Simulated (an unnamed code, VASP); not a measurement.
# HfS2: VASP beside the unnamed code

Contents of INCAR:

```
ALGO = Normal
DIPOL = 0.5 0.5 0.500
EDIFF = 1E-7
EDIFFG = -0.01
ENCUT = 450
GGA = PE
GGA_COMPAT = F
IBRION = 2
IDIPOL = 3
ISIF = 2
ISMEAR = 0
IVDW = 12
KPAR = 4
LASPH = T
LCHARG = F
LDIPOL = T
LREAL = F
LWAVE = F
NELM = 120
NELMDL = -8
NELMIN = 4
NSW = 60
PREC = Accurate
SIGMA = 0.02
```

Contents of KPOINTS:

```
k-points
0
Gamma
  12 12 1
```

File POSCAR:

```
HfS2
1.0
    3.6902513723      0.0000000000      0.0000000000
   -1.8451256862      3.1331876811      0.0000000000
    0.0000000000      0.0000000000     31.8256452916
S Hf
2 1
Direct
    0.6666666667      0.3333333333      0.4542641854
    0.3333333333      0.6666666667      0.5457358146
    0.0000000000      0.0000000000      0.5000000000
```

Input for the unnamed code:

```yaml
crystal:
  lattice:
    - [3.6902513723, 0.0, 0.0]
    - [-1.8451256862, 3.1331876811, 0.0]
    - [0.0, 0.0, 31.8256452916]
  atoms:
    - { symbol: S, position: [0.6666666667, 0.3333333333, 0.4542641854] }
    - { symbol: Hf, position: [0.0, 0.0, 0.5] }
    - { symbol: S, position: [0.3333333333, 0.6666666667, 0.5457358146] }
  periodic: [true, true, false]
basis:
  ecutwfc: 420
kpoints:
  mp_grid: { grid: [12, 12, 1] }
  band_path:
    path:
      - [0, 0, 0]
      - [0.5, 0, 0]
      - [0.3333333333333, 0.3333333333333, 0]
      - [0, 0, 0]
    npoints: 8
hamiltonian:
  xc: pbe
  dispersion: d3bj
scf:
  occupations: { method: gaussian, width: 0.02 }
output:
  forces: true
  stress: true
  eigenvalues: true
  write_density: true
  write_potential: true
  elf: true
  volumetric_format: npy
relax:
  adjacent_minimum: "off"
  f_tol: 0.01
  max_steps: 40
```

Change from the starting cell: strain along x +0.020, atoms relaxed.

Alike in both runs: task relaxation of the atoms; functional PBE; dispersion D3(BJ); k mesh 12 × 12 × 1; occupations gaussian, width 0.02 eV; no spin polarisation.

|  | VASP | unnamed code |
| --- | --- | --- |
| version | VASP 6.6.1 | unnamed code |
| potentials or method | VASP PAW PBE potentials, release 64 (S, Hf_pv) | scalar-relativistic, plane waves, PAW |
| plane-wave cutoff (eV) | 450 | 420 |
| valence electrons in the cell | 22 | 38 |

VASP gave:

| Property | Result |
| --- | --- |
| gap on the k mesh at the Fermi level, each at its own relaxed structure (eV) | 1.30 |

Problem. Estimate the unnamed code's values.

Solution. gap on the k mesh at the Fermi level, each at its own relaxed structure (eV): 1.27.

VASP's potentials hold 22 valence electrons a cell and the unnamed code's 38, so a difference there can come from the potentials and not from the codes. The unnamed code's warnings: stress scf threshold loose.

Spin-orbit coupling is off throughout.

Time and hardware:

|  | VASP | unnamed code |
| --- | --- | --- |
| wall time | not given | 187 s |
| run on | 4 cores (one MPI rank each) | 1 thread |
| processor | AMD EPYC 7R13 (Zen 3) | Intel Xeon at 2.5 GHz (Skylake/Cascade Lake) |
| launch command | `mpirun -np 4 vasp_std > vasp.out` | `dft run input.yaml --threads 1 --pin off --max-ram 2560MiB --backend cpu --events-out ev --progress --plain --runs-dir out` |

Each run was timed once on a host shared with other jobs, which can slow it. The unnamed code's time covers its whole relaxation, of 3 steps. The unnamed code was a development build. These times show the scale of the cost.
